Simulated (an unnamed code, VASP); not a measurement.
**One calculation of K, two programs**

The input POSCAR:

```
K
1.0
    4.4144247520      0.0000000000      0.0000000000
   -0.0015065291      4.4190526552      0.0000000000
   -2.1457294154     -2.1873041691      8.0101231435
K
2
Direct
    0.3688105000      0.6209596000      0.7506401400
    0.6311895000      0.3790404000      0.2493598600
```

Contents of INCAR.step1:

```
SYSTEM = K
PREC = Accurate
ENCUT = 520
ISMEAR = 0
SIGMA = 0.1
LREAL = .FALSE.
LASPH = .TRUE.
NELM = 60
NBANDS = 16
GGA = PE
ALGO = Normal
EDIFF = 1E-4
LWAVE = .TRUE.
LCHARG = .FALSE.
LUSENCCL = .FALSE.
```

The input INCAR.step2:

```
SYSTEM = K
PREC = Accurate
ENCUT = 520
EDIFF = 1E-6
ISMEAR = 0
SIGMA = 0.1
LREAL = .FALSE.
LASPH = .TRUE.
NELM = 60
ALGO = Normal
ISIF = 2
LWAVE = .FALSE.
LCHARG = .FALSE.
METAGGA = R2SCAN
LMIXTAU = .TRUE.
NBANDS = 16
ISTART = 1
LUSENCCL = .FALSE.
```

The input KPOINTS:

```
Automatic mesh
0
G
  10 10 6
  0 0 0
```

Input for the unnamed code:

```yaml
crystal:
  lattice:
    - [4.414424752, 0.0, 0.0]
    - [-0.0015065291, 4.4190526552, 0.0]
    - [-2.1457294154, -2.1873041691, 8.0101231435]
  atoms:
    - { symbol: K, position: [0.3688105, 0.6209596, 0.75064014] }
    - { symbol: K, position: [0.6311895, 0.3790404, 0.24935986] }
basis:
  ecutwfc: 500
kpoints:
  mp_grid: { grid: [10, 10, 6] }
hamiltonian:
  xc: r2scan
scf:
  occupations: { method: gaussian, width: 0.1 }
output:
  forces: true
  stress: true
  eigenvalues: true
  populations: true
```

Alike in both runs: task single point; functional r2SCAN; k mesh 10 × 10 × 6; occupations gaussian, width 0.1 eV; no spin polarisation.

```csv
,VASP,unnamed code
version,VASP 6.6.1,unnamed code
potentials or method,"VASP PAW PBE potentials, release 64 (K_sv), cutoff 520 eV","scalar-relativistic, plane waves, PAW"
valence electrons in the cell,18,18
```

|  | VASP | unnamed code | unnamed code less VASP |
| --- | --- | --- | --- |
| gap on the k mesh at the Fermi level (eV) | none | none | - |
| pressure (GPa) | 0.0 | 0.0 | +0.02 |
| traceless stress, the component that is largest in VASP (GPa) | 0.08 | 0.08 | -0.001 |
| rms of the force components (eV/Å) | 0.003 | 0.003 | -0.0001 |

VASP's potentials were made for PBE, not for r2SCAN. Atom by atom the forces differ by 0.000 eV/Å (rms over components). A gap of «none» marks a metal or a gap that the smearing closes.
